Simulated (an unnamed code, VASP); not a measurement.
## Two plane-wave programs on Na

The input INCAR:

```
SYSTEM = Na
ALGO     = Normal         ! electronic algorithm
EDIFF    = 1E-7           ! SCF threshold, eV
ENCUT    = 520            ! plane-wave cutoff, eV
GGA      = PE             ! functional
ISIF     = 2              ! what is computed and relaxed
ISMEAR   = -1             ! smearing method
LASPH    = .True.         ! aspherical terms in the spheres
LCHARG   = .False.        ! write CHGCAR
LREAL    = .False.        ! projectors in reciprocal space
LWAVE    = .False.        ! write WAVECAR
NBANDS   = 22             ! bands
NELM     = 80             ! most SCF steps
PREC     = Accurate       ! precision mode
SIGMA    = 0.1            ! smearing width, eV
```

File KPOINTS:

```
k-points
0
Gamma
  11 11 3
  0 0 0
```

File POSCAR:

```
Na
1.0
    3.5928886713      0.0000000000      0.0000000000
   -1.7964443357      3.1115328623      0.0000000000
    0.0000000000      0.0000000000     11.6716386281
Na
4
Direct
    0.0000000000      0.0000000000      1.0000000000
    0.0000000000      0.0000000000      0.5000000000
    0.3333333333      0.6666666667      0.2500000000
    0.6666666667      0.3333333333      0.7500000000
```

Input for the unnamed code:

```yaml
crystal:
  lattice:
    - [3.5928886713, 0.0, 0.0]
    - [-1.7964443357, 3.1115328623, 0.0]
    - [0.0, 0.0, 11.6716386281]
  atoms:
    - { symbol: Na, position: [0.0, 0.0, 1.0] }
    - { symbol: Na, position: [0.0, 0.0, 0.5] }
    - { symbol: Na, position: [0.3333333333, 0.6666666667, 0.25] }
    - { symbol: Na, position: [0.6666666667, 0.3333333333, 0.75] }
hamiltonian:
  xc: pbe
  pseudopotentials:
    kind: paw
    paw:
      Na: "pseudopotentials/Na.paw"
basis:
  ecutwfc: 420
  fft_grid_basis: typed
kpoints:
  mp_grid: { grid: [11, 11, 3], shift: [0, 0, 0] }
magnetization:
  spin_polarized: false
scf:
  occupations: { method: fermi_dirac, width: 0.1 }
  lower_state_search: "off"
output:
  stress: true
  write_density: true
  write_potential: true
  elf: true
  volumetric_format: npy
```

Alike in both runs: task single point; functional PBE; k mesh 11 × 11 × 3; occupations fermi-dirac, width 0.1 eV; no spin polarisation.

|  | VASP | unnamed code |
| --- | --- | --- |
| version | VASP 6.6.1 | unnamed code |
| potentials or method | VASP PAW PBE potentials, release 64 (Na_pv) | plane waves (420 eV) with PAW, scalar-relativistic |
| plane-wave cutoff (eV) | 520 | 420 |
| valence electrons in the cell | 28 | 36 |

```csv
,VASP,unnamed code,unnamed code less VASP
pressure (GPa),1.3,1.3,0.00
"traceless stress, the component that is largest in VASP (GPa)",0.19,0.19,0.000
```

With one functional, cell and mesh, what is left measures potentials, basis and numerics. VASP's potentials hold 28 valence electrons a cell and the unnamed code's 36, so a difference there can come from the potentials and not from the codes.

Run times:

- unnamed code: 5.9 s of wall time on 1 thread of an Intel Xeon Platinum 8259CL (Skylake/Cascade Lake), started by `dft run input.yaml --threads 1 --pin off --max-ram 3584MiB --backend cpu --events-out ev --progress --plain --runs-dir out`.

Each time is that of a single run on a shared host, so it is rough. A run may also have computed things that aren't shown. The unnamed code was a development build. These times show the scale of the cost.
